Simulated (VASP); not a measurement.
Runs of VASP 6.6.1 on Al4W. The structure is that of space group Pm-3m (No. 221), or close to it. The cells are those of the table. The cell was generated, and may not be a known phase.

```csv
task,cell,k mesh,gap on the mesh (eV),pressure (GPa),relaxed volume (Å³/atom)
single point,"a = 4.275 Å, 5 atoms",4 × 4 × 4,none,50.9,-
single point,"a = 4.922 Å, 5 atoms",8 × 8 × 8,none,0.0,-
relaxation of cell and atoms,"relaxed from a = 4.927 Å, 5 atoms",8 × 8 × 8,none,0.0,23.82
relaxation of cell and atoms,"relaxed from a = 4.275 Å, 5 atoms",4 × 4 × 4,none,-0.1,(a)
```

Alike in all rows: level PBE; potentials or basis VASP PAW PBE potentials, release 64 (Al, W_sv); no spin polarisation; cutoff (eV) 500; smearing gaussian 0.1 eV.

Estimate the missing entries.

(a) 23.97.

Caveats: some runs use coarse meshes; spin-orbit coupling is left out, which moves the levels of the heavy elements; the volume moved by over 15 % at a fixed basis, so the end points are rough (at least some runs).

A k mesh can miss the band edges, and the runs leave out spin-orbit coupling on W.

A gap of «none» marks levels without a gap at the run's occupations.

Wall times with 5 atoms in the input: PBE single point (2 runs), 6.6 to 52 s each; PBE cell relaxation (2 runs), 22 to 38 s each. They ran on one MPI rank of Intel Xeon 8481C. Launch command: `mpirun -np 1 vasp_std > vasp.out`. The times give a sense of scale, and aren't a controlled comparison. The hosts were shared, so the times are rough.
